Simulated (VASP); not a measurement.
**Si12N16O (a cell with a defect) (O interstitial hop between voids): single point with PBE**

Crystal: Si12N16O (a cell with a defect) (O interstitial hop between voids).

```
Si N O
1.0
     7.66339    0.00000    0.00000
    -3.83169    6.63669    0.00000
     0.00000    0.00000    5.85228
Si N O
12 16 1
Cartesian
  -1.3230 5.4621 2.1697
  2.1924 1.5163 0.7328
  4.0115 3.9192 0.7271
  -0.2303 2.6297 2.2116
  1.6142 5.1360 2.1992
  5.1751 1.1708 0.7373
  -1.7417 5.6594 5.1038
  2.1412 1.4431 3.7084
  4.0088 3.9185 3.6723
  -0.2543 2.8209 5.1527
  1.5225 5.1145 5.1262
  5.2111 1.1817 3.6808
  0.0423 4.3502 2.1789
  3.7599 2.2076 0.7948
  4.8129 4.4864 2.1937
  -1.1904 6.4532 0.7777
  2.4349 4.7199 0.7329
  1.3044 1.8164 2.2062
  -1.0570 2.2066 0.7477
  5.3261 0.2480 2.2082
  -0.1124 4.5230 5.1372
  3.7744 2.1929 3.6158
  4.9136 4.1081 5.1287
  -1.1914 6.3970 3.5744
  2.4206 4.7065 3.6642
  1.4844 2.3266 5.1455
  -1.0033 2.1938 3.6861
  5.2287 0.2527 5.1292
  0.7729 -0.0831 -0.8086
```

- Program: VASP 6.6.1
- Task: single point
- Functional: PBE
- Potentials or basis: VASP PAW PBE potentials, release 64 (Si, N, O)
- Cutoff: 520 eV
- k mesh: 1 × 1 × 1
- Occupations: fermi-dirac, width 0.01 eV
- Spin: no spin polarisation
- Dipole correction: no
- Charge: -2
- Further INCAR settings: ALGO = Normal; EDIFF = 1e-06; NBANDS = 87; NELECT = 136.0

* Largest force: 2.449 eV/Å

Forces in eV/Å, atoms in the order of the input:
```
Si   0.032  0.007  0.017
Si  -0.707 -0.510 -0.111
Si   0.026  0.350 -0.059
Si   0.148  0.213 -0.181
Si   0.062  0.038 -0.007
Si   0.190  0.015  0.083
Si   1.649 -1.151  0.083
Si   0.051 -0.088 -0.034
Si  -0.025  0.114  0.038
Si   0.099 -0.277 -0.099
Si  -0.143 -0.075  0.006
Si  -0.219  0.003 -0.175
N   -0.192  0.070  0.014
N    0.882  0.148  0.158
N    0.121  0.021  0.032
N   -0.268 -0.352  0.073
N    0.004 -0.017  0.027
N   -0.021  0.108  0.210
N    0.113 -0.008 -0.004
N   -0.063  0.029 -0.036
N    0.024  0.118 -0.053
N   -0.008 -0.137 -0.031
N    0.045  0.166  0.006
N    0.326  0.117 -0.022
N    0.050 -0.048  0.026
N    0.134 -0.224  0.162
N   -0.322 -0.019  0.039
N    0.019  0.010  0.109
O   -2.007  1.378 -0.272
```

Levels at points of the mesh, in eV from the Fermi level:
```csv
k point,band 65,band 66,band 67,band 68,band 69,band 70,band 71,band 72
"(0.00, 0.00, 0.00)",-1.27,-0.84,-0.35,-0.32,3.03,3.20,3.44,3.55
```

Run time: 48 s on 1 thread of Intel Xeon 6975P-C (shared host), peak memory 0.4 GiB.

Caveat: the k points lie up to 1.07 Å⁻¹ apart; the cell carries a net charge on a neutralising background, which shifts energy and pressure; the cell is charged against a uniform background, so pressure and absolute levels hang on convention.
